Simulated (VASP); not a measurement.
Set up this calculation in VASP 6.6.1, as the native input.

```yaml
Task: single point
Functional: r2SCAN
Potentials_or_basis: VASP PAW PBE potentials, release 64 (B, N)
Cutoff: 520 eV
k_mesh: 12 × 12 × 4
Occupations: gaussian, width 0.02 eV
Spin: no spin polarisation
Dipole_correction: no
Further_INCAR_settings: ALGO = Normal; EDIFF = 1e-06; NBANDS = 16
```

The system is BN.

```
CELL_PARAMETERS angstrom
2.50339 0.00000 0.00000
-1.25170 2.16800 0.00000
0.00000 0.00000 7.67901
ATOMIC_POSITIONS crystal
B 0.33333 0.66667 0.25000
B 0.66667 0.33333 0.75000
N 0.33333 0.66667 0.75000
N 0.66667 0.33333 0.25000
```

The input as run:

POSCAR

```
BN
1.0
    2.5033927598      0.0000000000      0.0000000000
   -1.2516963799      2.1680017257      0.0000000000
    0.0000000000      0.0000000000      7.6790058051
B N
2 2
Direct
    0.3333333333      0.6666666667      0.2500000000
    0.6666666667      0.3333333333      0.7500000000
    0.3333333333      0.6666666667      0.7500000000
    0.6666666667      0.3333333333      0.2500000000
```

INCAR.step1

```
PREC = Accurate ; ENCUT = 520
ISMEAR = 0 ; SIGMA = 0.02
LREAL = F ; LASPH = T
NELM = 80 ; NBANDS = 16
GGA = PE ; ALGO = Normal
EDIFF = 1E-4 ; LWAVE = T
LCHARG = F
```

INCAR.step2

```
PREC = Accurate ; ENCUT = 520
EDIFF = 1E-6 ; ISMEAR = 0
SIGMA = 0.02 ; LREAL = F
LASPH = T ; NELM = 80
ALGO = Normal ; ISIF = 2
LWAVE = F ; LCHARG = F
METAGGA = R2SCAN ; LMIXTAU = T
NBANDS = 16 ; ISTART = 1
```

KPOINTS

```
regular mesh
0
Gamma
  12 12 4
```

Potentials or basis: VASP PAW PBE potentials, release 64 (B, N).

Run with:

```sh
$ cat potpaw_PBE.64/B/POTCAR potpaw_PBE.64/N/POTCAR > POTCAR
$ cp INCAR.step1 INCAR
$ mpirun -np 1 vasp_std > vasp.out
$ cp INCAR.step2 INCAR
$ mpirun -np 1 vasp_std > vasp.out
```

It gave:

```yaml
Pressure: -0.7 GPa
Band_gap_on_the_k_mesh: 4.85 eV (least direct gap 5.39 eV)
```

Caveat: the PAW data sets were made with another functional, which shifts forces and pressure a little.

Run time: 2.1 min on 1 thread of Intel(R) Xeon(R) 6975P-C (Granite Rapids), on a shared host, peak memory 0.18 GiB.
